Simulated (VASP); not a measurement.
# Na11S7 (a cell with a defect) in VASP: single point with PBE

Aim: the single point of Na11S7 (a cell with a defect) with PBE.

All numbers are computed with VASP 6.6.1; they aren't measurements. Logs are shortened: lines on timing, memory, paths and dates and some standing lists are left out, and cuts for length are marked.

## Step 1: The cell of the first run

The cell holds a defect, 18 atoms: a = 8.043 Å, b = 8.043 Å, c = 8.043 Å, α = 80.41°, β = 70.53°, γ = 60.00°.

## Step 2: Single point, PBE, collinear spin

INCAR reads:

```
SYSTEM = Na11S7
  PREC = Accurate
  ENCUT = 400
  EDIFF = 1E-6
  ISMEAR = 0
  SIGMA = 0.01
  LREAL = .FALSE.
  LASPH = .TRUE.
  NELM = 200
  ALGO = Normal
  ISIF = 2
  LWAVE = .FALSE.
  LCHARG = .TRUE.
  ISPIN = 2
  MAGMOM = 0.091 0.091 0.091 0.091 0 0 0.091 0 0 0 0 0 0.091 0.091 0.091 0.091 0.091 0.091
  LORBIT = 11
  GGA = PE
  LELF = .TRUE.
  LVHAR = .TRUE.
  NBANDS = 78
  GGA_COMPAT = .FALSE.
```

KPOINTS reads:

```
Automatic mesh
0
G
  3 3 3
  0 0 0
```

POSCAR reads:

```
Na11S7
1.0
   -6.5672503468     -3.2836251734     -3.2836251734
   -3.2836251734     -6.5672503468      3.2836251734
   -6.5672503468      3.2836251734      3.2836251734
S Na
7 11
Direct
    0.2444113164      0.6666666667      0.2774548427
    0.7028567175      0.6666666667     -0.0263307301
    0.3407353129      0.3013428629     -0.0240284297
   -0.0245884908      0.0319904704     -0.0240284297
    0.8334562448      0.3397184160      0.4795303040
    0.5065079942      0.9936149173      0.4795303040
    0.1560351967      0.6666666667      0.5520824375
    0.9647005026      0.3314756556      0.0990059527
    0.6295094916      0.0018576777      0.0990059527
    0.4770810896      0.3017162522      0.6190744253
    0.1121306751      1.0316170811      0.6190744253
    0.7888870662      0.6666666667      0.6135537397
    0.5626647808      0.6666666667      0.3431556964
    0.2220499402      0.3216886184      0.3398178139
    0.8770718919      0.0116447150      0.3398178139
    0.6668482764      0.3683078249      0.8852619577
    0.3684894346     -0.0349744915      0.8852619577
    0.0711525593      0.6666666667      0.9427599659
```

Potentials or basis: VASP PAW PBE potentials, release 64 (S, Na_pv).

Command:

```console
$ cat potpaw_PBE.64/S/POTCAR potpaw_PBE.64/Na_pv/POTCAR > POTCAR
$ mpirun -np 1 vasp_std > vasp.out
```

OUTCAR:

```text
SYSTEM = Na11S7
   PREC = Accurate
   ENCUT = 400
   EDIFF = 1E-6
   ISMEAR = 0
   LREAL = .FALSE.
   LASPH = .TRUE.
   NELM = 200
   ISIF = 2
   ISPIN = 2
   LORBIT = 11
   GGA = PE

 ion  position               nearest neighbor table
   1  0.244  0.667  0.277-   7 2.08  13 2.78
   2  0.703  0.667  0.974-  12 2.74   9 2.75   8 2.75  17 2.78  16 2.78
   3  0.341  0.301  0.976-  18 2.68   9 2.71  10 2.71   8 2.75  14 2.76  16 2.78
   4  0.975  0.032  0.976-  18 2.68   8 2.71  11 2.71   9 2.75  15 2.76  17 2.78
   5  0.833  0.340  0.480-  11 2.76  13 2.79
   6  0.507  0.994  0.480-  10 2.76  13 2.79
   7  0.156  0.667  0.552-   1 2.08
   8  0.965  0.331  0.099-   4 2.71   3 2.75   2 2.75
   9  0.630  0.002  0.099-   3 2.71   4 2.75   2 2.75
  10  0.477  0.302  0.619-   3 2.71   6 2.76
  11  0.112  0.032  0.619-   4 2.71   5 2.76
  12  0.789  0.667  0.614-   2 2.74
  13  0.563  0.667  0.343-   1 2.78   6 2.79   5 2.79
  14  0.222  0.322  0.340-   3 2.76
  15  0.877  0.012  0.340-   4 2.76
  16  0.667  0.368  0.885-   3 2.78   2 2.78
  17  0.368  0.965  0.885-   4 2.78   2 2.78
  18  0.071  0.667  0.943-   4 2.68   3 2.68

  LATTYP: Found a base centered monoclinic cell.
 ALAT       =     8.0432061814
 B/A-ratio  =     1.7320508076
 C/A-ratio  =     1.0000000000
 COS(beta)  =    -0.3333333333

  Lattice vectors:

 A1 = (   3.2836251734,  -3.2836251734,   6.5672503468)
 A2 = (   3.2836251734,   6.5672503468,  -3.2836251734)
 A3 = (  -6.5672503468,   3.2836251734,   3.2836251734)

Analysis of symmetry for initial positions (statically):
=====================================================================
 Subroutine PRICEL returns:
 Original cell was already a primitive cell.

 Routine SETGRP: Setting up the symmetry group for a
 base centered monoclinic supercell.

 Subroutine GETGRP returns: Found  2 space group operations
 (whereof  1 operations were pure point group operations)
 out of a pool of  4 trial point group operations.

The static configuration has the point symmetry C_1 .
 The point group associated with its full space group is C_1h.

Analysis of symmetry for dynamics (positions and initial velocities):
=====================================================================
 Subroutine PRICEL returns:
 Original cell was already a primitive cell.

 Routine SETGRP: Setting up the symmetry group for a
 base centered monoclinic supercell.

 Subroutine GETGRP returns: Found  2 space group operations
 (whereof  1 operations were pure point group operations)
 out of a pool of  4 trial point group operations.

The dynamic configuration has the point symmetry C_1 .
 The point group associated with its full space group is C_1h.

Analysis of structural, dynamic, and magnetic symmetry:
=====================================================================
 Subroutine PRICEL returns:
 Original cell was already a primitive cell.

 Routine SETGRP: Setting up the symmetry group for a
 base centered monoclinic supercell.

 Subroutine GETGRP returns: Found  2 space group operations
 (whereof  1 operations were pure point group operations)
 out of a pool of  4 trial point group operations.

The overall configuration has the point symmetry C_1 .
 The point group associated with its full space group is C_1h.

 Subroutine INISYM returns: Found  2 space group operations
 (whereof  1 operations are pure point group operations),
 and found     1 'primitive' translations

----------------------------------------------------------------------------------------

                                     Primitive cell

  volume of cell :     424.8562

  direct lattice vectors                    reciprocal lattice vectors
    -6.567250347 -3.283625173 -3.283625173    -0.076135365 -0.025378455 -0.126892274
    -3.283625173 -6.567250347  3.283625173     0.000000000 -0.101513820  0.101513820
    -6.567250347  3.283625173  3.283625173    -0.076135365  0.076135365  0.076135365

[... 81 lines left out ...]
  0.333333 -0.333333  0.333333      2.000000
   k-points           NKPTS =     10   k-points in BZ     NKDIM =     10   number of bands    NBANDS=     78
   number of dos      NEDOS =    301   number of ions     NIONS =     18
   total plane-waves  NPLWV = 157464
   dimension x,y,z NGX =    54 NGY =   54 NGZ =   54
   dimension x,y,z NGXF=   108 NGYF=  108 NGZF=  108
   ions per type =               7  11
   NGX,Y,Z   is equivalent  to a cutoff of  11.16, 11.16, 11.16 a.u.
   NGXF,Y,Z  is equivalent  to a cutoff of  22.32, 22.32, 22.32 a.u.
 SYSTEM =  Na11S7
   PREC   = accura    normal or accurate (medium, high low for compatibility)
   ISTART =      0    job   : 0-new  1-cont  2-samecut
   ICHARG =      2    charge: 1-file 2-atom 10-const
   ISPIN  =      2    spin polarized calculation?
   LNONCOLLINEAR =      F non collinear calculations
   LSORBIT =      F    spin-orbit coupling
   LASPH  =      T    aspherical Exc in radial PAW
   ENCUT  =  400.0 eV  29.40 Ry    5.42 a.u.  13.12 13.12 13.12*2*pi/ulx,y,z
   NELM   =    200;   NELMIN=  2; NELMDL= -5     # of ELM steps
   EDIFF  = 0.1E-05   stopping-criterion for ELM
   LREAL  =      F    real-space projection
   EDIFFG = 0.1E-04   stopping-criterion for IOM
   NSW    =      0    number of steps for IOM
   IBRION =     -1    ionic relax: 0-MD 1-quasi-New 2-CG
   NFREE  =      0    steps in history (QN), initial steepest desc. (CG)
   ISIF   =      2    stress and relaxation
   ISYM   =      2    0-nonsym 1-usesym 2-fastsym
   POTIM  = 0.5000    time-step for ionic-motion
   TEBEG  =    0.0;   TEEND  =   0.0 temperature during run
   PSTRESS=    0.0 pullay stress
   NELECT =     119.0000    total number of electrons
   NUPDOWN=      -1.0000    fix difference up-down
   EMIN   =  10.00;   EMAX   =-10.00  energy-range for DOS
   EFERMI =   0.00;   METHOD = LEGACY
   ISMEAR =     0;   SIGMA  =   0.01  broadening in eV -4-tet -1-fermi 0-gaus
   EFERMI_NEDOS =   21; number of points for ismear=-14 and -15
   IALGO  =     38    algorithm
   IMIX   =      4    mixing-type and parameters
     AMIX     =   0.40;   BMIX     =  1.00
     AMIX_MAG =   1.60;   BMIX_MAG =  1.00
  volume/ion in A,a.u.               =      23.60       159.28
  Fermi-wavevector in a.u.,A,eV,Ry     =   1.071132  2.024147 15.610299  1.147325
  Thomas-Fermi vector in A             =   2.206864
   LORBIT       =     11    0 simple, 1 ext, 2 COOP (PROOUT), +10 PAW based schemes
   GGA     = PE    functional components
   LHFCALC =     F    Hartree Fock is set to
   AEXX    =    0.0000 exact exchange contribution
   IVDW    =     0    specifies the selected vdW correction
   LEPSILON=     F    determine dielectric tensor
   LRPA    =     F    only Hartree local field effects (RPA)
 spin polarized calculation
 Gauss-broadening in eV      SIGMA  =   0.01
  energy-cutoff  :      400.00
  volume of cell :      424.86
 maximum number of plane-waves:      7738
 NGX is ok and might be reduce to    54

 number of electron     119.0000023 magnetization       1.0000000

 Free energy of the ion-electron system (eV)
  ---------------------------------------------------
  ext. energy  EPLUGINS =         0.00000000
  ---------------------------------------------------
  free energy    TOTEN  =       -59.92998575 eV

  energy without entropy =      -59.92998575  energy(sigma->0) =      -59.92998575

 E-fermi :   0.7981     XC(G=0):  -7.8428

 val. band max:        0.7572220955   @ k =  -0.3333   0.3333   0.3333
 cond. band min:       0.8402012390   @ k =   0.0000   0.0000   0.0000
 fundamental gap:      0.0829791435
 Fermi energy:         0.7981485808

 spin component 1

 k-point     1 :       0.0000    0.0000    0.0000
  band No.  band energies     occupation
      1     -22.1054      1.00000
      2     -22.1035      1.00000
      3     -22.0738      1.00000
      4     -22.0713      1.00000
      5     -22.0545      1.00000
      6     -22.0537      1.00000
[... 729 lines left out ...]
     70       6.7925      0.00000
     71       7.0036      0.00000
 Fermi energy:         0.7981485808

 spin component 2

 k-point     1 :       0.0000    0.0000    0.0000
  band No.  band energies     occupation
      1     -22.1051      1.00000
      2     -22.1033      1.00000
      3     -22.0740      1.00000
      4     -22.0714      1.00000
      5     -22.0548      1.00000
      6     -22.0540      1.00000
[... 729 lines left out ...]
     70       6.8172      0.00000
     71       7.0295      0.00000
 [bands above 71 left out]

------------------------ aborting loop because EDIFF is reached ----------------------------------------

  FORCE on cell =-STRESS in cart. coord.  units (eV):
  Direction    XX          YY          ZZ          XY          YZ          ZX
  --------------------------------------------------------------------------------------
  -------------------------------------------------------------------------------------
  Total        2.4748355      2.1619166      2.1619166     -0.0704569     -1.3700497     -0.0704567
  in kB        9.3328642      8.1528140      8.1528140     -0.2657002     -5.1666012     -0.2656997
  external PRESSURE =       8.5461641 kB  Pullay stress =       0.0000000 kB

 VOLUME and BASIS-vectors are now :
 -----------------------------------------------------------------------------
  energy-cutoff  :      400.00
  volume of cell :      424.86
      direct lattice vectors                 reciprocal lattice vectors
    -6.567250347 -3.283625173 -3.283625173    -0.076135365 -0.025378455 -0.126892274
    -3.283625173 -6.567250347  3.283625173     0.000000000 -0.101513820  0.101513820
    -6.567250347  3.283625173  3.283625173    -0.076135365  0.076135365  0.076135365

 POSITION                                       TOTAL-FORCE (eV/Angst)
 -----------------------------------------------------------------------------------
     -5.61631     -4.26966      2.29759        -0.070837      0.068025      0.068025
    -13.19925     -3.48892      3.07833         0.002416      0.000431      0.000431
     -9.63664      0.10688      3.07537        -0.010161      0.000816     -0.007030
    -12.92027     -0.20825      0.10688        -0.010161     -0.007030      0.000816
     -9.73822     -3.39318     -0.04665         0.001382      0.004001      0.001924
     -9.73822     -6.61390      3.17407         0.001382      0.001924      0.004001
[... 10 lines left out ...]
    -11.40248     -4.64068      4.86567         0.000054      0.002380     -0.007025
     -8.84770     -1.51613      5.05112         0.023036     -0.008648     -0.008648
 -----------------------------------------------------------------------------------
    total drift:                               -0.001493      0.002910      0.002899

  FREE ENERGIE OF THE ION-ELECTRON SYSTEM (eV)
  ---------------------------------------------------
  free  energy   TOTEN  =       -59.9299857478 eV

  energy  without entropy=      -59.9299857478  energy(sigma->0) =      -59.92998575

 total charge

# of ion       s       p       d       tot
------------------------------------------
    1        1.365   2.292   0.000   3.657
    2        1.321   2.410   0.000   3.731
    3        1.316   2.438   0.000   3.754
    4        1.316   2.438   0.000   3.754
    5        1.311   2.421   0.000   3.732
    6        1.311   2.421   0.000   3.732
[... 10 lines left out ...]
   17        0.064   5.985   0.000   6.048
   18        0.067   5.987   0.000   6.055
--------------------------------------------------
tot         10.008  82.634   0.000  92.642

 magnetization (x)

# of ion       s       p       d       tot
------------------------------------------
    1        0.006   0.210   0.000   0.215
    2        0.004   0.116   0.000   0.120
    3        0.002   0.055   0.000   0.057
    4        0.002   0.055   0.000   0.057
    5        0.000   0.004   0.000   0.004
    6        0.000   0.004   0.000   0.004
[... 10 lines left out ...]
   17       -0.000   0.000   0.000   0.000
   18       -0.000   0.000   0.000   0.000
--------------------------------------------------
tot          0.013   0.586   0.000   0.599
```

Run time: 21 min. Hardware: 1 thread of Oxide Virtual Turin-like, shared host; peak memory 0.64 GiB.

What came out:

| Item | Value |
| --- | --- |
| Free energy | -59.9300 eV |
| Pressure | 0.9 GPa |
| Largest force | 0.119 eV/Å |
| Band gap on the k mesh | zero (filled and empty bands overlap) |
| Net moment | 1.00 μB per cell |
| Site moments | S +0.21, +0.12, +0.06, +0.00, +0.14 (each value once); Na -0.00, +0.00 (each value once) μB |
| Valence electrons inside the program's atomic spheres | S 3.66, 3.73, 3.75, 3.69 (each value once); Na 6.07, 6.05 (each value once) |

Forces in eV/Å, atoms in the order of the input:
```
S   -0.071  0.068  0.068
S    0.002  0.000  0.000
S   -0.010  0.001 -0.007
S   -0.010 -0.007  0.001
S    0.001  0.004  0.002
S    0.001  0.002  0.004
S    0.056 -0.061 -0.061
Na   0.002 -0.003  0.004
Na   0.002  0.004 -0.003
Na  -0.002 -0.008  0.005
Na  -0.002  0.005 -0.008
Na  -0.006  0.001  0.001
Na   0.009  0.004  0.004
Na   0.002 -0.003  0.005
Na   0.002  0.005 -0.003
Na   0.000 -0.007  0.002
Na   0.000  0.002 -0.007
Na   0.023 -0.009 -0.009
```

Levels at points of the mesh, in eV from the Fermi level:
Spin up:
| k point | band 58 | band 59 | band 60 | band 61 | band 62 | band 63 |
| --- | --- | --- | --- | --- | --- | --- |
| (0.00, 0.00, 0.00) | -0.48 | -0.41 | -0.18 | 2.24 | 2.94 | 4.11 |
Spin down:
| k point | band 56 | band 57 | band 58 | band 59 | band 60 | band 61 | band 62 | band 63 |
| --- | --- | --- | --- | --- | --- | --- | --- | --- |
| (0.00, 0.00, 0.00) | -0.48 | -0.41 | -0.41 | -0.16 | 0.04 | 2.26 | 3.06 | 4.13 |

The gap in the log of VASP goes by the Fermi energy; the results here count the filled bands.